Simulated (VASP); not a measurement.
A run of VASP 6.6.1:

POSCAR

```
MoSe
1.0
    3.9509450303      0.0000000000      0.0000000000
   -1.9754725151      3.4216187652      0.0000000000
    0.0000000000      0.0000000000      6.7269746533
Mo Se
2 2
Direct
    0.0000000000      0.0000000000      0.0000000000
    0.0000000000      0.0000000000      0.5000000000
    0.3333333333      0.6666666667      0.2500000000
    0.6666666667      0.3333333333      0.7500000000
```

INCAR.step1

```
SYSTEM = MoSe
PREC = Accurate
ENCUT = 520
ISMEAR = 0
SIGMA = 0.1
LREAL = .FALSE.
LASPH = .TRUE.
NELM = 150
LMAXMIX = 4
LDAU = .TRUE.
LDAUTYPE = 2
LDAUL = 2 -1
LDAUU = 4.38 0
LDAUJ = 0 0
NBANDS = 28
GGA = PE
ALGO = Normal
EDIFF = 1E-4
LWAVE = .TRUE.
LCHARG = .FALSE.
```

The input INCAR.step2:

```
SYSTEM = MoSe
PREC = Accurate
ENCUT = 520
EDIFF = 1E-6
ISMEAR = 0
SIGMA = 0.1
LREAL = .FALSE.
LASPH = .TRUE.
NELM = 150
ALGO = Normal
ISIF = 2
LWAVE = .FALSE.
LCHARG = .FALSE.
LMAXMIX = 4
LDAU = .TRUE.
LDAUTYPE = 2
LDAUL = 2 -1
LDAUU = 4.38 0
LDAUJ = 0 0
LDAUPRINT = 1
METAGGA = R2SCAN
LMIXTAU = .TRUE.
NBANDS = 28
ISTART = 1
```

The input KPOINTS:

```
regular mesh
0
G
  12 12 6
  0 0 0
```

Potentials or basis: VASP PAW PBE potentials, release 64 (Mo_sv, Se).

Command:

```console
$ cat potpaw_PBE.64/Mo_sv/POTCAR potpaw_PBE.64/Se/POTCAR > POTCAR
$ cp INCAR.step1 INCAR
$ mpirun -np 1 vasp_std > vasp.out
$ cp INCAR.step2 INCAR
$ mpirun -np 1 vasp_std > vasp.out
```

Hardware: 1 thread of Intel(R) Xeon(R) Platinum 8259CL CPU @ 2.50GHz (Skylake/Cascade Lake), on a shared host.

Task: Estimate the wall time of this run.

Result: It took 23 min on 1 thread of Intel(R) Xeon(R) Platinum 8259CL CPU @ 2.50GHz (Skylake/Cascade Lake), with other jobs on the host, peak memory 0.33 GiB. Counts: k points 76.
